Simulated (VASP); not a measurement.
Set up this calculation in VASP 6.6.1, as the native input.

```yaml
Task: single point
Functional: PBE
Potentials_or_basis: VASP PAW PBE potentials, release 64 (Hf_pv, H)
Cutoff: 500 eV
k_mesh: 4 × 4 × 5
Occupations: gaussian, width 0.2 eV
Spin: no spin polarisation
Dipole_correction: no
Further_INCAR_settings: ALGO = Normal; EDIFF = 1e-06; NBANDS = 22
```

The structure of Hf2H5 lies in POSCAR:

```
Hf2H5
1.0
    3.1424934470     -2.9921319970      0.5173246751
    3.1424934470      2.9921319970      0.5173246751
   -0.9540917148      0.0000000000      3.0721607609
Hf H
2 5
Direct
    0.2460497573      0.2460497573      0.7395802754
    0.7539502427      0.7539502427      0.2604197246
    0.0000000000      0.0000000000      0.0000000000
    0.8288905446      0.4830766375      0.7376532995
    0.5169233625      0.1711094554      0.2623467005
    0.1711094554      0.5169233625      0.2623467005
    0.4830766375      0.8288905446      0.7376532995
```

The cell was generated, and may not be a known phase.

One way to write it, as run:

INCAR

```
SYSTEM = Hf2H5
PREC = Accurate
ENCUT = 500
EDIFF = 1E-6
ISMEAR = 0
SIGMA = 0.2
LREAL = .False.
LASPH = .True.
NELM = 120
ALGO = Normal
ISIF = 2
LWAVE = .False.
LCHARG = .True.
GGA = PE
LELF = .True.
LVHAR = .True.
NBANDS = 22
GGA_COMPAT = .False.
```

KPOINTS

```
Automatic mesh
0
Gamma
  4 4 5
  0 0 0
```

Potentials or basis: VASP PAW PBE potentials, release 64 (Hf_pv, H).

Command:

```console
$ cat potpaw_PBE.64/Hf_pv/POTCAR potpaw_PBE.64/H/POTCAR > POTCAR
$ mpirun -np 1 vasp_std > vasp.out
```

It gave:

| Property | Result |
| --- | --- |
| Pressure | -0.8 GPa |
| Largest force | 0.011 eV/Å |
| Band gap on the k mesh | zero (an odd number of electrons rules out a gap without spin polarisation) |

Caveat: the k points lie up to 0.39 Å⁻¹ apart, too coarse for converged energies and pressures of a metal; spin-orbit coupling is left out, which moves the levels of the heavy elements; an odd number of electrons without spin polarisation forces a metal; a magnetic or distorted state may lie lower.

It took 27 s on 1 thread of Intel(R) Xeon(R) Processor (Emerald Rapids) (shared host), peak memory 0.18 GiB.
